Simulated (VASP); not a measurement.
Here is a VASP 6.6.1 calculation.

INCAR

```
ALGO = Normal
DIPOL = 0.5 0.5 0.500
EDIFF = 1E-6
EDIFFG = -0.04
ENCUT = 520
GGA = PE
IBRION = 2
IDIPOL = 3
ISIF = 2
ISMEAR = 0
IVDW = 12
LASPH = T
LCHARG = F
LDIPOL = T
LREAL = F
LWAVE = F
NELM = 80
NSW = 60
PREC = Accurate
SIGMA = 0.05
```

File KPOINTS:

```
k-points
0
Gamma
  9 9 1
```

POSCAR

```
WS2
1.0
    3.1605198622      0.0000000000      0.0000000000
   -1.5802599311      2.7370904898      0.0000000000
    0.0000000000      0.0000000000     21.1515789714
S W
2 1
Direct
    0.3333333333      0.6666666667      0.4255001488
    0.3333333333      0.6666666667      0.5744998512
    0.6666666667      0.3333333333      0.4999996280
```

Potentials or basis: VASP PAW PBE potentials, release 64 (S, W_sv).

Launch:

```console
$ cat potpaw_PBE.64/S/POTCAR potpaw_PBE.64/W_sv/POTCAR > POTCAR
$ mpirun -np 1 vasp_std > vasp.out
```

(1) Predict the band gap on the k mesh.

(2) What does it give for the dispersion energy per atom?

Answers

(1) 1.92 eV.

(2) -0.310 eV.

Caveat: the relaxation stopped at its first step, so nothing moved; spin-orbit coupling is left out, which moves the levels of the heavy elements.

Time and hardware: the PBE+D3(BJ) relaxation behind this (3 atoms in its input) took 98 s (wall time) on one MPI rank of Intel Xeon 8259CL. The host was shared, so the time is rough.
